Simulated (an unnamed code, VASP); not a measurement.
# PtSe2 in VASP and in the unnamed code

File POSCAR:

```
PtSe2
1.0
    3.7293975754      0.0000000000      0.0000000000
   -1.8646987877      3.2297530411      0.0000000000
    0.0000000000      0.0000000000      5.2381684537
Pt Se
1 2
Direct
    0.0000000000      0.0000000000      0.0000000000
    0.3333333333      0.6666666667      0.2473673332
    0.6666666667      0.3333333333      0.7526326668
```

File INCAR.step1:

```
PREC = Accurate ; ENCUT = 520
ISMEAR = 0 ; SIGMA = 0.05
LREAL = False ; LASPH = True
NELM = 80 ; NBANDS = 18
GGA = PE ; ALGO = Normal
EDIFF = 1E-4 ; LWAVE = True
LCHARG = False
```

Contents of INCAR.step2:

```
PREC = Accurate ; ENCUT = 520
EDIFF = 1E-8 ; ISMEAR = 0
SIGMA = 0.05 ; LREAL = False
LASPH = True ; NELM = 80
ALGO = Normal ; ISIF = 2
LWAVE = False ; LCHARG = False
METAGGA = R2SCAN ; LMIXTAU = True
IVDW = 12 ; VDW_S6 = 1.0
VDW_S8 = 0.78981345 ; VDW_A1 = 0.49484001
VDW_A2 = 5.73083694 ; LEFG = True
NBANDS = 18 ; ISTART = 1
```

File KPOINTS:

```
Automatic mesh
0
Gamma
  10 10 8
```

Input for the unnamed code:

```yaml
crystal:
  lattice:
    - [3.7293975754, 0.0, 0.0]
    - [-1.8646987877, 3.2297530411, 0.0]
    - [0.0, 0.0, 5.2381684537]
  atoms:
    - { symbol: Pt, position: [0.0, 0.0, 0.0] }
    - { symbol: Se, position: [0.3333333333, 0.6666666667, 0.2473673332] }
    - { symbol: Se, position: [0.6666666667, 0.3333333333, 0.7526326668] }
basis:
  ecutwfc: 500
  ecutrho_ratio: 4
kpoints:
  mp_grid: { grid: [10, 10, 8] }
hamiltonian:
  xc: r2scan
  dispersion: d3bj
scf:
  occupations: { method: gaussian, width: 0.05 }
output:
  forces: true
  stress: true
  eigenvalues: true
  efg: { contact_densities: true }
```

Alike in both runs: task electric field gradients; functional r2SCAN; dispersion D3(BJ); k mesh 10 × 10 × 8; occupations gaussian, width 0.05 eV; no spin polarisation.

```csv
,VASP,unnamed code
version,VASP 6.6.1,unnamed code
potentials or method,"VASP PAW PBE potentials, release 64 (Pt, Se)","scalar-relativistic, plane waves, PAW"
plane-wave cutoff (eV),520,500
valence electrons in the cell,22,50
```

The unnamed code gave:

| Item | Value |
| --- | --- |
| gap on the k mesh at the Fermi level (eV) | none |
| pressure (GPa) | 0.0 |
| rms of the force components (eV/Å) | 0.000 |
| size of Vzz on the site where it differs most (V/Å²) | 84.2 |

Task: What did VASP give for the same quantities?

Result: gap on the k mesh at the Fermi level (eV): none; pressure (GPa): 0.1; rms of the force components (eV/Å): 0.007; size of Vzz on the site where it differs most (V/Å²): 125.1.

VASP's potentials were made for PBE, not for r2SCAN. Atom by atom the forces differ by 0.006 eV/Å (rms over components). A gap of «none» marks a metal or a gap that the smearing closes. VASP's potentials hold 22 valence electrons a cell and the unnamed code's 50, so a difference there can come from the potentials and not from the codes. The unnamed code's warnings: dispersion damping borrowed.

Spin-orbit coupling is off throughout.

Time and hardware:

- unnamed code: 6.3 s of wall time on 4 threads of an Arm Neoverse V1, started by `dft run input.yaml --threads 4 --pin off --max-ram 10240MiB --backend cpu --events-out ev --progress --plain --runs-dir out`.

Each time is that of a single run on a shared host, so it is rough. A time includes anything else that the run computed. The unnamed code was a development build.
